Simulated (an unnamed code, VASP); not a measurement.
LuCd3O2: VASP beside the unnamed code

File INCAR:

```
SYSTEM = LuCd3O2
ALGO = Normal
EDIFF = 1E-6
EDIFFG = -0.01
ENCUT = 600
GGA = PE
IBRION = 2
ISIF = 3
ISMEAR = 0
LASPH = .TRUE.
LCHARG = .FALSE.
LREAL = .FALSE.
LWAVE = .FALSE.
NELM = 80
NSW = 100
PREC = Accurate
SIGMA = 0.1
```

File KPOINTS:

```
k-points
0
G
  6 6 10
  0 0 0
```

The input POSCAR:

```
LuCd3O2
1.0
    5.7803597100      0.0000000000      0.0000000000
   -2.8901798600      5.0059383500      0.0000000000
    0.0000000000      0.0000000000      3.8258972900
Lu Cd O
1 3 2
Direct
    0.0000000000      0.0000000000      0.0000000000
    0.5000000000      0.0000000000      0.5000000000
    0.0000000000      0.5000000000      0.5000000000
    0.5000000000      0.5000000000      0.5000000000
    0.6666666700      0.3333333300      0.0000000000
    0.3333333300      0.6666666700      0.0000000000
```

Input for the unnamed code:

```yaml
crystal:
  lattice:
    - [5.78035971, 0.0, 0.0]
    - [-2.89017986, 5.00593835, 0.0]
    - [0.0, 0.0, 3.82589729]
  atoms:
    - { symbol: Lu, position: [0.0, 0.0, 0.0] }
    - { symbol: Cd, position: [0.5, 0.0, 0.5] }
    - { symbol: Cd, position: [0.0, 0.5, 0.5] }
    - { symbol: Cd, position: [0.5, 0.5, 0.5] }
    - { symbol: O, position: [0.66666667, 0.33333333, 0.0] }
    - { symbol: O, position: [0.33333333, 0.66666667, 0.0] }
basis:
  ecutwfc: 420
kpoints:
  mp_grid: { grid: [6, 6, 10] }
hamiltonian:
  xc: pbe
scf:
  occupations: { method: gaussian, width: 0.1 }
output:
  forces: true
  stress: true
  eigenvalues: true
relax:
  adjacent_minimum: "off"
  f_tol: 0.01
  max_steps: 80
  cell: { stress_tol: 0.05 }
```

Change from the starting cell: species swapped into the GdSi2Rh3 type (P6/mmm, No. 191).

Alike in both runs: task relaxation of cell and atoms; functional PBE; k mesh 6 × 6 × 10; occupations gaussian, width 0.1 eV; no spin polarisation.

|  | VASP | unnamed code |
| --- | --- | --- |
| version | VASP 6.6.1 | unnamed code |
| potentials or method | VASP PAW PBE potentials, release 64 (Lu, Cd, O) | scalar-relativistic, plane waves, PAW |
| plane-wave cutoff (eV) | 600 | 420 |
| valence electrons in the cell | 73 | 97 |

|  | VASP | unnamed code | unnamed code less VASP |
| --- | --- | --- | --- |
| gap on the k mesh at the Fermi level, each at its own relaxed structure (eV) | none | none | - |
| relaxed volume (Å³/atom) | 17.86 | 17.78 | -0.088 |
| relaxed length of the cell vector where the two differ most in proportion (Å) | 3.570 | 3.556 | -0.0142 |

A gap of «none» marks a metal or a gap that the smearing closes. VASP's potentials hold 73 valence electrons a cell and the unnamed code's 97, so a difference there can come from the potentials and not from the codes.

Neither program's run includes spin-orbit coupling.

How long it took:

- unnamed code: 181 s of wall time on 1 thread of an Arm Neoverse V1, started by `dft run input.yaml --threads 1 --pin off --max-ram 2048MiB --backend cpu --events-out ev --progress --plain --runs-dir out`.

Each run was timed once on a shared host, so it is rough. The unnamed code's time covers its whole relaxation, of 8 steps. The unnamed code was a development build. These times show the scale of the cost.
